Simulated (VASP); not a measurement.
InAs: single point with PBE+D3(BJ)

Slab: InAs, a slab with vacuum.

```
In As
1.0
     4.33536    0.00000    0.00000
    -2.16768    3.75453    0.00000
     0.00000    0.00000   18.83906
In As
2 2
Direct
  0.33333 0.66667 0.27440
  0.33333 0.66667 0.50688
  0.66667 0.33333 0.23887
  0.66667 0.33333 0.47134
```

| Quantity | Value |
| --- | --- |
| Program | VASP 6.6.1 |
| Task | single point |
| Functional | PBE |
| Dispersion | D3(BJ) |
| Potentials or basis | VASP PAW PBE potentials, release 64 (In_d, As) |
| Cutoff | 400 eV |
| k mesh | 6 × 6 × 1 |
| Occupations | gaussian, width 0.05 eV |
| Spin | no spin polarisation |

The largest force is 0.080 eV/Å. The band gap on the k mesh is 0.08 eV, indirect (least direct gap 0.21 eV). The dispersion energy per atom is -0.184 eV.

Forces on the atoms (eV/Å):
```
In   0.000  0.000  0.058
In   0.000  0.000  0.080
As   0.000  0.000 -0.065
As   0.000  0.000 -0.074
```

Levels at points of the mesh, in eV from the valence-band top:
```csv
k point,band 15,band 16,band 17,band 18,band 19,band 20,band 21,band 22
"(0.00, 0.00, 0.00)",-0.83,-0.83,-0.13,-0.13,0.08,0.72,2.42,3.97
"(0.50, 0.00, 0.00)",-2.07,-1.47,-1.37,-0.43,0.73,1.41,2.15,2.69
```

Run time: 63 s on 1 thread of Intel(R) Xeon(R) Platinum 8488C (Sapphire Rapids), with other jobs on the host, peak memory 0.31 GiB.

Caveat: spin-orbit coupling is left out, which moves the levels of the heavy elements.
